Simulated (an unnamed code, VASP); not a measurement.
## Ni3Ge in VASP and in the unnamed code

```
Ni Ge
1.0
     3.49213    0.03304    0.01335
     0.03304    3.51891   -0.03450
     0.01335   -0.03450    3.51994
Ni Ge
3 1
Direct
  0.47395 0.02326 0.51244
  0.97756 0.46256 0.49582
  0.46633 0.50021 0.96366
  0.99678 0.02759 0.99531
```

Change from the starting cell: kmesh displaced: [1, 1, 1] Gamma-centred.

Alike in both runs: task single point; functional r2SCAN; k mesh 1 × 1 × 1; occupations gaussian, width 0.1 eV; no spin polarisation.

|  | VASP | unnamed code |
| --- | --- | --- |
| version | VASP 6.6.1 | unnamed code |
| potentials or method | VASP PAW PBE potentials, release 64 (Ni, Ge_d) | scalar-relativistic, plane waves, PAW |
| plane-wave cutoff (eV) | 690 | 500 |
| valence electrons in the cell | 44 | 68 |

```csv
,VASP,unnamed code,unnamed code less VASP
gap on the k mesh at the Fermi level (eV),0.04,0.04,-0.004
least direct gap on the mesh (eV),0.04,0.04,-0.004
rms of the force components (eV/Å),1.805,1.812,+0.0073
```

VASP's potentials were made for PBE, not for r2SCAN. Atom by atom the forces differ by 0.085 eV/Å (rms over components). VASP's potentials hold 44 valence electrons a cell and the unnamed code's 68, so a difference there can come from the potentials and not from the codes.

The k mesh is coarse, so the values compare programs but aren't converged.

Run times:

|  | VASP | unnamed code |
| --- | --- | --- |
| wall time | not given | 3.6 s |
| run on | 4 cores (one MPI rank each) | 1 thread |
| processor | Intel Xeon 6975P-C (Granite Rapids) | Intel Xeon 6975P-C (Granite Rapids) |
| launch command | `mpirun -np 4 vasp_gam > vasp.out` | `dft run input.yaml --threads 1 --pin off --max-ram 2560MiB --backend cpu --events-out ev --progress --plain --runs-dir out` |

Each run was timed once on a host shared with other jobs, which can slow it. A time includes anything else that the run computed. The unnamed code was a development build.
